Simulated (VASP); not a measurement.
# Fe: single point with PBE

Crystal: Fe.

```xyz
1
Lattice="0.0000 1.8202 1.8202 1.8202 0.0000 1.8202 1.8202 1.8202 0.0000" Properties=species:S:1:pos:R:3 pbc="T T T"
Fe    0.0000    0.0000    0.0000
```

This isn't the form of Fe at room conditions, which is bcc.

| Item | Value |
| --- | --- |
| Program | VASP 6.6.1 |
| Task | single point |
| Functional | PBE |
| Potentials or basis | VASP PAW PBE potentials, release 64 (Fe) |
| Cutoff | 520 eV |
| k mesh | 20 × 20 × 20 |
| Occupations | gaussian, width 0.05 eV |
| Spin | no spin polarisation |
| Dipole correction | no |
| Further INCAR settings | ALGO = Normal; EDIFF = 1e-06; NBANDS = 10 |

```yaml
Pressure: -31.8 GPa
Band_gap_on_the_k_mesh: zero (bands 4 and 5 overlap by 1.64 eV)
```

Levels at points of the mesh, in eV from the Fermi level:
```
           k point  band 1  band 2  band 3  band 4  band 5  band 6  band 7  band 8
(0.00, 0.00, 0.00)   -7.91   -1.29   -1.29   -1.29   -0.07   -0.07   21.94   26.28
(0.50, 0.00, 0.00)   -3.99   -1.35   -1.35    0.24    0.76    0.76    6.84   20.60
(0.50, 0.50, 0.00)   -3.93   -3.31    0.74    0.98    0.98    2.88   10.02   14.54
```

It took 25 s on 1 thread of Intel(R) Xeon(R) Platinum 8488C (Sapphire Rapids), with other jobs on the host, peak memory 0.15 GiB.

Caveat: the cell stands under tension; the run has no spin polarisation. Spin polarisation is off, so any magnetic state and its effect on volume and gap are missing.
